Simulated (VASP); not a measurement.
Write the native input for VASP 6.6.1 that does the following.

* Task: electric field gradients
* Functional: PBE
* Potentials or basis: VASP PAW PBE potentials, release 64 (Li_sv, F)
* Cutoff: 650 eV
* k mesh: 10 × 10 × 10
* Occupations: fermi-dirac, width 0.03 eV
* Spin: no spin polarisation
* Dipole correction: no
* Further INCAR settings: ALGO = Normal; EDIFF = 1e-08; NBANDS = 12

The structure of LiF lies in POSCAR:

```
LiF
1.0
    0.0000000000      2.0140000000      2.0341400000
    2.0140000000      0.0000000000      2.0341400000
    2.0140000000      2.0140000000      0.0000000000
Li F
1 1
Direct
    0.0000000000      0.0000000000      0.0000000000
    0.5000000000      0.5000000000      0.5000000000
```

This cell differs from its parent crystal: zz strain of +1 %.

These files were run (other wordings do the same):

INCAR

```
  PREC = Accurate
  ENCUT = 650
  EDIFF = 1E-8
  ISMEAR = -1
  SIGMA = 0.03
  LREAL = F
  LASPH = T
  NELM = 120
  ALGO = Normal
  ISIF = 2
  LWAVE = F
  LCHARG = F
  GGA = PE
  LEFG = T
  NBANDS = 12
  GGA_COMPAT = F
```

KPOINTS

```
Automatic mesh
0
Gamma
  10 10 10
```

Potentials or basis: VASP PAW PBE potentials, release 64 (Li_sv, F).

Launch:

```sh
$ cat potpaw_PBE.64/Li_sv/POTCAR potpaw_PBE.64/F/POTCAR > POTCAR
$ mpirun -np 1 vasp_std > vasp.out
```

Results of the run:

```json
{
  "Pressure": "0.4 GPa",
  "Band gap on the k mesh": "8.98 eV",
  "Largest electric field gradient by atom": "Li +0.1; F +0.3 V/Å²"
}
```

Caveat: the cell differs from its parent crystal (zz strain of +1 %); without QUAD_EFG the Cq values of the log hold for a quadrupole moment of 1 mb, not for the nuclei.

It took 13 s on 1 thread of Intel(R) Xeon(R) 6975P-C (Granite Rapids) (shared host), peak memory 0.14 GiB.
